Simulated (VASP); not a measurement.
# H3OF (Pnma) in VASP: electric field gradients with r2SCAN

Aim: the electric field gradients of H3OF with r2SCAN.

Everything below comes from runs of VASP 6.6.1. Logs are shortened: lines on timing, memory, paths and dates and some standing lists are left out, and cuts for length are marked.

## Step 1: The cell of the first run

Symmetry: Pnma, No. 62, orthorhombic system. The conventional cell has a = 6.210 Å, b = 4.172 Å, c = 6.195 Å, α = 90.00°, β = 90.00°, γ = 90.00°. Within 1.5 Å of H (site symmetry 1) lie 1 O at 1.04 Å and 1 F at 1.44 Å. H (site symmetry m) has 1 O at 1.04 Å and 1 F at 1.43 Å within 1.5 Å. Within 1.4 Å of O (site symmetry m) lie 3 H at 1.04 Å. F (site symmetry m) has 3 H at 1.43 to 1.44 Å within 1.9 Å.

## Step 2: Electric field gradients, r2SCAN

File POSCAR:

```
H3OF
1.0
    6.2100000000      0.0000000000      0.0000000000
    0.0000000000      4.1720000000      0.0000000000
    0.0000000000      0.0000000000      6.1950000000
H O F
12 4 4
Direct
    0.3882902019      0.4540157365      0.2646532545
    0.1117097981      0.5459842635      0.7646532545
    0.8882902019      0.0459842635      0.2353467455
    0.6117097981      0.9540157365      0.7353467455
    0.6117097981      0.5459842635      0.7353467455
    0.8882902019      0.4540157365      0.2353467455
    0.1117097981      0.9540157365      0.7646532545
    0.3882902019      0.0459842635      0.2646532545
    0.3027076713      0.2500000000      0.0476270309
    0.1972923287      0.7500000000      0.5476270309
    0.8027076713      0.2500000000      0.4523729691
    0.6972923287      0.7500000000      0.9523729691
    0.4137819331      0.2500000000      0.1727509995
    0.0862180669      0.7500000000      0.6727509995
    0.9137819331      0.2500000000      0.3272490005
    0.5862180669      0.7500000000      0.8272490005
    0.3518265943      0.7500000000      0.3771380137
    0.1481734057      0.2500000000      0.8771380137
    0.8518265943      0.7500000000      0.1228619863
    0.6481734057      0.2500000000      0.6228619863
```

File INCAR.step1:

```
PREC = Accurate
ENCUT = 520
ISMEAR = -1
SIGMA = 0.02
LREAL = Auto
LASPH = True
NELM = 80
NBANDS = 48
GGA = PE
ALGO = Normal
EDIFF = 1E-4
LWAVE = True
LCHARG = False
```

File INCAR.step2:

```
PREC = Accurate
ENCUT = 520
EDIFF = 1E-8
ISMEAR = -1
SIGMA = 0.02
LREAL = Auto
LASPH = True
NELM = 80
ALGO = Normal
ISIF = 2
LWAVE = False
LCHARG = False
METAGGA = R2SCAN
LMIXTAU = True
LEFG = True
NBANDS = 48
ISTART = 1
```

File KPOINTS:

```
Automatic mesh
0
Gamma
  4 5 4
```

Potentials or basis: VASP PAW PBE potentials, release 64 (H, O, F).

The run is started by

```console
$ cat potpaw_PBE.64/H/POTCAR potpaw_PBE.64/O/POTCAR potpaw_PBE.64/F/POTCAR > POTCAR
$ cp INCAR.step1 INCAR
$ mpirun -np 1 vasp_std > vasp.out
$ cp INCAR.step2 INCAR
$ mpirun -np 1 vasp_std > vasp.out
```

OUTCAR:

```text
PREC = Accurate
   ENCUT = 520
   EDIFF = 1E-8
   ISMEAR = -1
   LREAL = Auto
   LASPH = True
   NELM = 80
   ISIF = 2
   METAGGA = R2SCAN
   ISTART = 1

 ion  position               nearest neighbor table
   1  0.388  0.454  0.265-  13 1.04
   2  0.112  0.546  0.765-  14 1.04
   3  0.888  0.046  0.235-  15 1.04
   4  0.612  0.954  0.735-  16 1.04
   5  0.612  0.546  0.735-  16 1.04
   6  0.888  0.454  0.235-  15 1.04
   7  0.112  0.954  0.765-  14 1.04
   8  0.388  0.046  0.265-  13 1.04
   9  0.303  0.250  0.048-  13 1.04
  10  0.197  0.750  0.548-  14 1.04
  11  0.803  0.250  0.452-  15 1.04
  12  0.697  0.750  0.952-  16 1.04
  13  0.414  0.250  0.173-   1 1.04   8 1.04   9 1.04
  14  0.086  0.750  0.673-   2 1.04   7 1.04  10 1.04
  15  0.914  0.250  0.327-   3 1.04   6 1.04  11 1.04
  16  0.586  0.750  0.827-   4 1.04   5 1.04  12 1.04
  17  0.352  0.750  0.377-
  18  0.148  0.250  0.877-
  19  0.852  0.750  0.123-
  20  0.648  0.250  0.623-

  LATTYP: Found a simple orthorhombic cell.
 ALAT       =     4.1720000000
 B/A-ratio  =     1.4848993289
 C/A-ratio  =     1.4884947267

  Lattice vectors:

 A1 = (   0.0000000000,   4.1720000000,   0.0000000000)
 A2 = (   0.0000000000,   0.0000000000,   6.1950000000)
 A3 = (   6.2100000000,   0.0000000000,   0.0000000000)

Analysis of symmetry for initial positions (statically):
=====================================================================
 Subroutine PRICEL returns:
 Original cell was already a primitive cell.

 Routine SETGRP: Setting up the symmetry group for a
 simple orthorhombic supercell.

 Subroutine GETGRP returns: Found  8 space group operations
 (whereof  2 operations were pure point group operations)
 out of a pool of  8 trial point group operations.

The static configuration has the point symmetry S_2 .
 The point group associated with its full space group is D_2h.

Analysis of symmetry for dynamics (positions and initial velocities):
=====================================================================
 Subroutine PRICEL returns:
 Original cell was already a primitive cell.

[... 1330 lines left out ...]

------------------------ aborting loop because EDIFF is reached ----------------------------------------

  FORCE on cell =-STRESS in cart. coord.  units (eV):
  Direction    XX          YY          ZZ          XY          YZ          ZX
  --------------------------------------------------------------------------------------
  -------------------------------------------------------------------------------------
  Total       -1.6619538     -2.8755995     -2.3494566      0.0000000      0.0000000      0.0000000
  in kB      -16.5902267    -28.7052792    -23.4531292      0.0000000      0.0000000      0.0000000
  external PRESSURE =     -22.9162117 kB  Pullay stress =       0.0000000 kB

 VOLUME and BASIS-vectors are now :
 -----------------------------------------------------------------------------
  energy-cutoff  :      520.00
  volume of cell :      160.50
      direct lattice vectors                 reciprocal lattice vectors
     6.210000000  0.000000000  0.000000000     0.161030596  0.000000000  0.000000000
     0.000000000  4.172000000  0.000000000     0.000000000  0.239693193  0.000000000
     0.000000000  0.000000000  6.195000000     0.000000000  0.000000000  0.161420500

 POSITION                                       TOTAL-FORCE (eV/Angst)
 -----------------------------------------------------------------------------------
      2.41128      1.89415      1.63953         0.088748     -0.223742     -0.153261
      0.69372      2.27785      4.73703        -0.088748      0.223742     -0.153261
      5.51628      0.19185      1.45797         0.088748      0.223742      0.153261
      3.79872      3.98015      4.55547        -0.088748     -0.223742      0.153261
      3.79872      2.27785      4.55547        -0.088748      0.223742      0.153261
      5.51628      1.89415      1.45797         0.088748     -0.223742      0.153261
[... 12 lines left out ...]
      5.28984      3.12900      0.76113        -0.018368      0.000000     -0.004478
      4.02516      1.04300      3.85863         0.018368      0.000000     -0.004478
 -----------------------------------------------------------------------------------
    total drift:                                0.000000     -0.000000     -0.000000

  FREE ENERGIE OF THE ION-ELECTRON SYSTEM (eV)
  ---------------------------------------------------
  free  energy   TOTEN  =      -104.4706073051 eV

  energy  without entropy=     -104.4706073051  energy(sigma->0) =     -104.47060731

 Electric field gradients (V/A^2)
---------------------------------------------------------------------
 ion       V_xx      V_yy      V_zz      V_xy      V_xz      V_yz
---------------------------------------------------------------------
   1      -9.814     9.306     0.508    -3.451    -1.477    11.887
   2      -9.814     9.306     0.508    -3.451     1.477   -11.887
   3      -9.814     9.306     0.508     3.451     1.477    11.887
   4      -9.814     9.306     0.508     3.451    -1.477   -11.887
   5      -9.814     9.306     0.508    -3.451    -1.477    11.887
   6      -9.814     9.306     0.508    -3.451     1.477   -11.887
[... 12 lines left out ...]
  19     -35.378    34.134     1.244     0.000    45.695     0.000
  20     -35.378    34.134     1.244    -0.000   -45.695    -0.000
---------------------------------------------------------------------

 Electric field gradients after diagonalization (V/A^2)
 (convention: |V_zz| > |V_xx| > |V_yy|)
----------------------------------------------------------------------
 ion       V_xx      V_yy      V_zz     asymmetry (V_yy - V_xx)/ V_zz
----------------------------------------------------------------------
   1     -10.506    -7.561    18.067       0.163
   2     -10.506    -7.561    18.067       0.163
   3     -10.506    -7.561    18.067       0.163
   4     -10.506    -7.561    18.067       0.163
   5     -10.506    -7.561    18.067       0.163
   6     -10.506    -7.561    18.067       0.163
[... 12 lines left out ...]
  19      34.134    32.160   -66.294       0.030
  20      34.134    32.160   -66.294       0.030
----------------------------------------------------------------------

           NMR quadrupolar parameters

 Cq : quadrupolar parameter    Cq=e*Q*V_zz/h
 eta: asymmetry parameters     (V_yy - V_xx)/ V_zz
 Q  : nuclear electric quadrupole moment in mb (millibarn)
----------------------------------------------------------------------
 ion       Cq(MHz)       eta       Q (mb)
----------------------------------------------------------------------
   1       0.044       0.163       1.000
   2       0.044       0.163       1.000
   3       0.044       0.163       1.000
   4       0.044       0.163       1.000
   5       0.044       0.163       1.000
   6       0.044       0.163       1.000
[... 12 lines left out ...]
  19      -0.160       0.030       1.000
  20      -0.160       0.030       1.000
----------------------------------------------------------------------
```

Wall time 24 min (1 thread of Intel Xeon 8259CL, shared host); peak memory 0.36 GiB.

Results:

* Free energy: -104.4706 eV
* Pressure: -2.3 GPa
* Largest force: 0.415 eV/Å
* Band gap on the k mesh: 7.51 eV
* Largest electric field gradient by atom: H +18.1, +17.6 (each value once); O -114.9; F -66.3 V/Å²

Forces in eV/Å, atoms in the order of the input:
```
H    0.089 -0.224 -0.153
H   -0.089  0.224 -0.153
H    0.089  0.224  0.153
H   -0.089 -0.224  0.153
H   -0.089  0.224  0.153
H    0.089 -0.224  0.153
H   -0.089 -0.224 -0.153
H    0.089  0.224 -0.153
H    0.200  0.000  0.166
H   -0.200  0.000  0.166
H    0.200  0.000 -0.166
H   -0.200  0.000 -0.166
O   -0.382  0.000  0.161
O    0.382  0.000  0.161
O   -0.382  0.000 -0.161
O    0.382  0.000 -0.161
F   -0.018  0.000  0.004
F    0.018  0.000  0.004
F   -0.018  0.000 -0.004
F    0.018  0.000 -0.004
```

Electric field gradients, principal values (V/Å²):
| atom | least | middle | greatest (by size) |
| --- | --- | --- | --- |
| 1 H | -7.561 | -10.506 | 18.067 |
| 2 H | -7.561 | -10.506 | 18.067 |
| 3 H | -7.561 | -10.506 | 18.067 |
| 4 H | -7.561 | -10.506 | 18.067 |
| 5 H | -7.561 | -10.506 | 18.067 |
| 6 H | -7.561 | -10.506 | 18.067 |
| 7 H | -7.561 | -10.506 | 18.067 |
| 8 H | -7.561 | -10.506 | 18.067 |
| 9 H | -7.093 | -10.548 | 17.641 |
| 10 H | -7.093 | -10.548 | 17.641 |
| 11 H | -7.093 | -10.548 | 17.641 |
| 12 H | -7.093 | -10.548 | 17.641 |
| 13 O | 55.706 | 59.232 | -114.938 |
| 14 O | 55.706 | 59.232 | -114.938 |
| 15 O | 55.706 | 59.232 | -114.938 |
| 16 O | 55.706 | 59.232 | -114.938 |
| 17 F | 32.160 | 34.134 | -66.294 |
| 18 F | 32.160 | 34.134 | -66.294 |
| 19 F | 32.160 | 34.134 | -66.294 |
| 20 F | 32.160 | 34.134 | -66.294 |

Caveat: without QUAD_EFG the Cq values of the log hold for a quadrupole moment of 1 mb, not for the nuclei; the PAW data sets were made with another functional, which shifts forces and pressure a little; an odd mesh through Γ misses points on the zone boundary, where band edges can lie.
